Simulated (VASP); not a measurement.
A run of VASP 6.6.1:

Contents of INCAR:

```
PREC     = Accurate       # precision mode
ENCUT    = 500            # plane-wave cutoff, eV
EDIFF    = 1E-7           # SCF threshold, eV
ISMEAR   = 0              # smearing method
SIGMA    = 0.1            # smearing width, eV
LREAL    = F              # projectors in reciprocal space
LASPH    = T              # aspherical terms in the spheres
NELM     = 120            # most SCF steps
ALGO     = Normal         # electronic algorithm
ISIF     = 3              # what is computed and relaxed
LWAVE    = F              # write WAVECAR
LCHARG   = F              # write CHGCAR
GGA      = PS             # functional
IBRION   = 2              # ionic algorithm
NSW      = 70             # ionic steps
EDIFFG   = -0.004         # ionic threshold
PSTRESS  = 3000.0       
GGA_COMPAT= F            
NELMIN   = 4
```

Contents of KPOINTS:

```
regular mesh
0
Gamma
  22 22 22
```

File POSCAR:

```
Na
1.0
   -1.2111455385      1.2111455385      1.2111455385
    1.2111455385     -1.2111455385      1.2111455385
    1.2111455385      1.2111455385     -1.2111455385
Na
1
Direct
    0.0000000000      0.0000000000      0.0000000000
```

Potentials or basis: VASP PAW PBE potentials, release 64 (Na_pv).

The run is started by

```sh
$ cat potpaw_PBE.64/Na_pv/POTCAR > POTCAR
$ mpirun -np 1 vasp_std > vasp.out
```

Hardware: 1 thread of Intel Xeon 8481C, with other jobs on the host.

Task: How long does it take, and how much memory?

Result: Wall time 17 s on 1 thread of Intel Xeon 8481C (shared host), peak memory 0.12 GiB. Counts: scf iterations 26, k points 328, ion steps 3.
